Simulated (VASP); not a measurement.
Wanted: the native input for a VASP 6.6.1 run.

```
Task                   : single point
Functional             : PBE
Potentials or basis    : VASP PAW PBE potentials, release 64 (Gd)
Cutoff                 : 520 eV
k mesh                 : 13 × 13 × 13
Occupations            : fermi-dirac, width 0.05 eV
Spin                   : collinear spin, ferromagnetic start
Starting moments       : [7.0] μB
Dipole correction      : no
Further INCAR settings : ALGO = Normal; EDIFF = 1e-07; NBANDS = 19
```

The structure of Gd lies in POSCAR:

```
Gd
1.0
   -2.0626457253      2.0626457253      2.0626457253
    2.0626457253     -2.0626457253      2.0626457253
    2.0626457253      2.0626457253     -2.0626457253
Gd
1
Direct
    0.0000000000      0.0000000000      0.0000000000
```

This isn't the form of Gd at room conditions, which is hcp.

These files were run (other wordings do the same):

INCAR

```
  ALGO = Normal
  EDIFF = 1E-7
  ENCUT = 520
  GGA = PE
  ISIF = 2
  ISMEAR = -1
  ISPIN = 2
  LASPH = T
  LCHARG = F
  LMAXMIX = 6
  LORBIT = 11
  LREAL = F
  LWAVE = F
  MAGMOM = 7
  NBANDS = 19
  NELM = 150
  PREC = Accurate
  SIGMA = 0.05
```

KPOINTS

```
k-points
0
Gamma
  13 13 13
```

Potentials or basis: VASP PAW PBE potentials, release 64 (Gd).

The run is started by

```bash
$ cat potpaw_PBE.64/Gd/POTCAR > POTCAR
$ mpirun -np 1 vasp_std > vasp.out
```

Results of the run:

```
Pressure                                              : -1.7 GPa
Net moment                                            : 7.66 μB per cell
Site moments                                          : Gd +7.00 μB
Valence electrons inside the program's atomic spheres : Gd 15.18
```

Run time: 6.6 min on 1 thread of Oxide Virtual Turin-like Processor, on a shared host, peak memory 0.21 GiB.
